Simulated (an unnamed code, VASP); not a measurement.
## Au: VASP beside the unnamed code

File INCAR:

```
SYSTEM = Au
PREC = Accurate
ENCUT = 520
EDIFF = 1E-6
ISMEAR = 0
SIGMA = 0.1
LREAL = .False.
LASPH = .True.
NELM = 100
ALGO = Fast
ISIF = 2
LWAVE = .False.
LCHARG = .True.
GGA = PE
LELF = .True.
LVHAR = .True.
NBANDS = 18
```

The input KPOINTS:

```
Automatic mesh
0
Gamma
  16 16 8
  0 0 0
```

The input POSCAR:

```
Au
1.0
    2.6861454906     -0.0106988584      0.0563097812
   -0.0230768607      2.7768544569      0.0029840996
   -0.9826320607     -1.1571927353      4.7296698127
Au
2
Direct
    0.2852193885      0.3434456252      0.7046446962
    0.7147806115      0.6565543748      0.2953553038
```

Input for the unnamed code:

```yaml
crystal:
  lattice:
    - [2.6861454906, -0.0106988584, 0.0563097812]
    - [-0.0230768607, 2.7768544569, 0.0029840996]
    - [-0.9826320607, -1.1571927353, 4.7296698127]
  atoms:
    - { symbol: Au, position: [0.2852193885, 0.3434456252, 0.7046446962] }
    - { symbol: Au, position: [0.7147806115, 0.6565543748, 0.2953553038] }
basis:
  ecutwfc: 420
kpoints:
  mp_grid: { grid: [16, 16, 8] }
hamiltonian:
  xc: pbe
scf:
  occupations: { method: gaussian, width: 0.1 }
output:
  forces: true
  stress: true
  eigenvalues: true
```

Alike in both runs: task single point; functional PBE; k mesh 16 × 16 × 8; occupations gaussian, width 0.1 eV; no spin polarisation.

|  | VASP | unnamed code |
| --- | --- | --- |
| version | VASP 6.6.1 | unnamed code |
| potentials or method | VASP PAW PBE potentials, release 64 (Au) | scalar-relativistic, plane waves, PAW |
| plane-wave cutoff (eV) | 520 | 420 |
| valence electrons in the cell | 22 | 38 |

VASP gave:

```
gap on the k mesh at the Fermi level (eV)                     : none
pressure (GPa)                                                : 20.6
traceless stress, the component that is largest in VASP (GPa) : 4.67
rms of the force components (eV/Å)                            : 1.544
```

Q: What did the unnamed code give for the same quantities?

A: gap on the k mesh at the Fermi level (eV): none; pressure (GPa): 20.8; traceless stress, the component that is largest in VASP (GPa): 4.71; rms of the force components (eV/Å): 1.552.

Atom by atom the forces differ by 0.008 eV/Å (rms over components). A gap of «none» marks a metal or a gap that the smearing closes. VASP's potentials hold 22 valence electrons a cell and the unnamed code's 38, so a difference there can come from the potentials and not from the codes.

Neither program's run includes spin-orbit coupling.

Cost of the runs:

|  | VASP | unnamed code |
| --- | --- | --- |
| wall time | not given | 36 s |
| run on | 1 core | 1 thread |
| processor | Intel Xeon 6975P-C (Granite Rapids) | not recorded |
| launch command | `mpirun -np 1 vasp_std > vasp.out` | `dft run input.yaml --threads 1 --pin off --max-ram 1331MiB --backend cpu --events-out ev --progress --plain --runs-dir out` |

Each time is that of a single run on a host shared with other jobs, which can slow it. A time includes anything else that the run computed. The unnamed code was a development build. These times show the scale of the cost.
